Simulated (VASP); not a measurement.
# Fe (Im-3m) in VASP: a series of runs

Fe is run at these levels: PBE; tasks: single point.

All numbers are computed with VASP 6.6.1; they aren't measurements. Logs are shortened: lines on timing, memory, paths and dates and some standing lists are left out, and cuts for length are marked.

## (1) The cell of the first run

The structure is cubic, space group Im-3m (No. 229). The conventional cell has a = 2.778 Å, b = 2.778 Å, c = 2.778 Å, α = 90.00°, β = 90.00°, γ = 90.00°. Within 3.2 Å of Fe (site symmetry m-3m) lie 14 Fe at 2.41 to 2.78 Å.

## (2) Single point, PBE

The input, INCAR:

```
PREC = Accurate
ENCUT = 520
EDIFF = 1E-6
ISMEAR = -1
SIGMA = 0.06122561905347299
LREAL = F
LASPH = T
NELM = 60
ALGO = Normal
ISIF = 2
LWAVE = F
LCHARG = F
GGA = PE
NBANDS = 10
```

The input, KPOINTS:

```
Automatic mesh
0
Gamma
  19 19 19
```

The input, POSCAR:

```
Fe
1.0
   -1.3888810567      1.3888810567      1.3888810567
    1.3888810567     -1.3888810567      1.3888810567
    1.3888810567      1.3888810567     -1.3888810567
Fe
1
Direct
    0.0000000000      0.0000000000      0.0000000000
```

Potentials or basis: VASP PAW PBE potentials, release 64 (Fe).

Command:

```bash
cat potpaw_PBE.64/Fe/POTCAR > POTCAR
mpirun -np 1 vasp_std > vasp.out
```

OUTCAR:

```text
PREC = Accurate
   ENCUT = 520
   EDIFF = 1E-6
   ISMEAR = -1
   LREAL = F
   LASPH = T
   NELM = 60
   ISIF = 2
   GGA = PE

 ion  position               nearest neighbor table
   1  0.000  0.000  0.000-

  LATTYP: Found a body centered cubic cell.
 ALAT       =     2.7777621134

  Lattice vectors:

 A1 = (  -1.3888810567,   1.3888810567,   1.3888810567)
 A2 = (   1.3888810567,  -1.3888810567,   1.3888810567)
 A3 = (   1.3888810567,   1.3888810567,  -1.3888810567)

Analysis of symmetry for initial positions (statically):
=====================================================================
 Subroutine PRICEL returns:
 Original cell was already a primitive cell.

 Routine SETGRP: Setting up the symmetry group for a
 body centered cubic supercell.

 Subroutine GETGRP returns: Found 48 space group operations
 (whereof 48 operations were pure point group operations)
 out of a pool of 48 trial point group operations.

The static configuration has the point symmetry O_h .

Analysis of symmetry for dynamics (positions and initial velocities):
=====================================================================
 Subroutine PRICEL returns:
 Original cell was already a primitive cell.

 Routine SETGRP: Setting up the symmetry group for a
 body centered cubic supercell.

 Subroutine GETGRP returns: Found 48 space group operations
 (whereof 48 operations were pure point group operations)
 out of a pool of 48 trial point group operations.

The dynamic configuration has the point symmetry O_h .

 Subroutine INISYM returns: Found 48 space group operations
 (whereof 48 operations are pure point group operations),
 and found     1 'primitive' translations

----------------------------------------------------------------------------------------

                                     Primitive cell

  volume of cell :      10.7166

  direct lattice vectors                    reciprocal lattice vectors
    -1.388881057  1.388881057  1.388881057     0.000000000  0.360002030  0.360002030
     1.388881057 -1.388881057  1.388881057     0.360002030  0.000000000  0.360002030
     1.388881057  1.388881057 -1.388881057     0.360002030  0.360002030  0.000000000

  length of vectors
     2.405612556  2.405612556  2.405612556     0.509119753  0.509119753  0.509119753

  position of ions in fractional coordinates (direct lattice)
     0.000000000  0.000000000  0.000000000

  ion indices of the primitive-cell ions
   primitive index   ion index
                 1           1
[... 71 lines left out ...]
   NELM   =     60;   NELMIN=  2; NELMDL= -5     # of ELM steps
   EDIFF  = 0.1E-05   stopping-criterion for ELM
   LREAL  =      F    real-space projection
   EDIFFG = 0.1E-04   stopping-criterion for IOM
   NSW    =      0    number of steps for IOM
   IBRION =     -1    ionic relax: 0-MD 1-quasi-New 2-CG
   NFREE  =      0    steps in history (QN), initial steepest desc. (CG)
   ISIF   =      2    stress and relaxation
   ISYM   =      2    0-nonsym 1-usesym 2-fastsym
   POTIM  = 0.5000    time-step for ionic-motion
   TEBEG  =    0.0;   TEEND  =   0.0 temperature during run
   PSTRESS=    0.0 pullay stress
   NELECT =       8.0000    total number of electrons
   NUPDOWN=      -1.0000    fix difference up-down
   EMIN   =  10.00;   EMAX   =-10.00  energy-range for DOS
   EFERMI =   0.00;   METHOD = LEGACY
   ISMEAR =    -1;   SIGMA  =   0.06  broadening in eV -4-tet -1-fermi 0-gaus
   EFERMI_NEDOS =   21; number of points for ismear=-14 and -15
   IALGO  =     38    algorithm
   IMIX   =      4    mixing-type and parameters
     AMIX     =   0.40;   BMIX     =  1.00
     AMIX_MAG =   1.60;   BMIX_MAG =  1.00
  volume/ion in A,a.u.               =      10.72        72.32
  Fermi-wavevector in a.u.,A,eV,Ry     =   1.485091  2.806415 30.007591  2.205496
  Thomas-Fermi vector in A             =   2.598546
   LORBIT       =      0    0 simple, 1 ext, 2 COOP (PROOUT), +10 PAW based schemes
   GGA     = PE    functional components
   LHFCALC =     F    Hartree Fock is set to
   AEXX    =    0.0000 exact exchange contribution
   IVDW    =     0    specifies the selected vdW correction
   LEPSILON=     F    determine dielectric tensor
   LRPA    =     F    only Hartree local field effects (RPA)
 non-spin polarized calculation
  energy-cutoff  :      520.00
  volume of cell :       10.72
 maximum number of plane-waves:       321
 NGX is ok and might be reduce to    18
   NGX =  9   NGY =  9   NGZ =  9

 number of electron       8.0000000 magnetization

 Free energy of the ion-electron system (eV)
  ---------------------------------------------------
  ext. energy  EPLUGINS =         0.00000000
  ---------------------------------------------------
  free energy    TOTEN  =        -7.78030312 eV

  energy without entropy =       -7.73789464  energy(sigma->0) =       -7.75909888

 E-fermi :   6.4988     XC(G=0): -13.4946

 val. band max:        6.4983251364   @ k =   0.3684   0.2632  -0.0000
 cond. band min:       6.4991461186   @ k =   0.1579   0.1053   0.1053
 fundamental gap:      0.0008209822
 Fermi energy:         6.4987696498

 k-point     1 :       0.0000    0.0000    0.0000
  band No.  band energies     occupation
      1      -2.2689      2.00000
      2       4.7599      2.00000
      3       4.7599      2.00000
      4       4.7599      2.00000
      5       6.4512      1.37015
      6       6.4512      1.37014
      7      31.9402      0.00000
      8      31.9402      0.00000
      9      31.9402      0.00000
     10      37.5734      0.00000
[... 287 lines left out ...]
 k-point    24 :       0.3158    0.1053    0.0000
  band No.  band energies     occupation
      1       1.7781      2.00000
      2       3.7119      2.00000
      3       4.7556      2.00000
      4       6.2875      1.93854
      5       6.7626      0.02654
      6       7.8364      0.00000
      7      18.1423      0.00000
      8      24.3007      0.00000
      9      27.9360      0.00000
     10      32.4033      0.00000

 [... further k-points ...]
[... 5 lines left out ...]
  --------------------------------------------------------------------------------------
  -------------------------------------------------------------------------------------
  Total       -0.3728115     -0.3728115     -0.3728115      0.0000000      0.0000000     -0.0000000
  in kB      -55.7371458    -55.7371458    -55.7371458      0.0000000      0.0000000     -0.0000000
  external PRESSURE =     -55.7371458 kB  Pullay stress =       0.0000000 kB

 VOLUME and BASIS-vectors are now :
 -----------------------------------------------------------------------------
  energy-cutoff  :      520.00
  volume of cell :       10.72
      direct lattice vectors                 reciprocal lattice vectors
    -1.388881057  1.388881057  1.388881057     0.000000000  0.360002030  0.360002030
     1.388881057 -1.388881057  1.388881057     0.360002030  0.000000000  0.360002030
     1.388881057  1.388881057 -1.388881057     0.360002030  0.360002030  0.000000000

 POSITION                                       TOTAL-FORCE (eV/Angst)
 -----------------------------------------------------------------------------------
      0.00000      0.00000      0.00000        -0.000000      0.000000     -0.000000
 -----------------------------------------------------------------------------------
    total drift:                                0.000000      0.000000      0.000000

  FREE ENERGIE OF THE ION-ELECTRON SYSTEM (eV)
  ---------------------------------------------------
  free  energy   TOTEN  =        -7.7803031154 eV

  energy  without entropy=       -7.7378946391  energy(sigma->0) =       -7.75909888
```

OSZICAR:

```text
N       E                     dE             d eps       ncg     rms          rms(c)
DAV:   1     0.179279584563E+02    0.17928E+02   -0.43749E+03  4648   0.106E+03
DAV:   2    -0.872025207687E+01   -0.26648E+02   -0.25316E+02  4460   0.134E+02
DAV:   3    -0.925304994249E+01   -0.53280E+00   -0.52567E+00  4878   0.237E+01
DAV:   4    -0.925525290599E+01   -0.22030E-02   -0.22026E-02  4708   0.142E+00
DAV:   5    -0.925526819795E+01   -0.15292E-04   -0.15291E-04  4796   0.115E-01    0.116E+01
DAV:   6    -0.789936515591E+01    0.13559E+01   -0.12017E+01  4762   0.538E+01    0.219E+00
DAV:   7    -0.779828978582E+01    0.10108E+00   -0.70739E-01  4824   0.125E+01    0.913E-01
DAV:   8    -0.778364829395E+01    0.14641E-01   -0.14140E-02  6604   0.120E+00    0.327E-01
DAV:   9    -0.778030116055E+01    0.33471E-02   -0.19305E-03  5216   0.330E-01    0.599E-02
DAV:  10    -0.778030991040E+01   -0.87498E-05   -0.68457E-06  4876   0.315E-02    0.301E-02
DAV:  11    -0.778030304707E+01    0.68633E-05   -0.38639E-07  2668   0.555E-03    0.135E-03
DAV:  12    -0.778030311538E+01   -0.68305E-07   -0.14978E-08  2274   0.176E-03
   1 F= -.77803031E+01 E0= -.77590989E+01  d E =-.424085E-01
```

stdout:

```text
POSCAR found type information on POSCAR Fe
 POSCAR found :  1 types and       1 ions
 scaLAPACK will be used
 LDA part: xc-table for (Slater+PW92), standard interpolation
 POSCAR, INCAR and KPOINTS ok, starting setup
 FFT: planning ... GRIDC
 FFT: planning ... GRID_SOFT
 FFT: planning ... GRID
 WAVECAR not read
 entering main loop
```

Run time: 25 s. Hardware: 1 thread of Intel Xeon Platinum 8259CL at 2.50GHz (Skylake/Cascade Lake), shared host; peak memory 0.13 GiB.

Results:

```yaml
Free_energy: -7.7803 eV
Pressure: -5.6 GPa
Band_gap_on_the_k_mesh: zero (band 4 reaches 7.45 eV, above the bottom of band 5 at 5.40 eV)
```

Caveat: the run has no spin polarisation. Spin polarisation is off, so any magnetic state and its effect on volume and gap are missing.

[end of part 1 of 2]
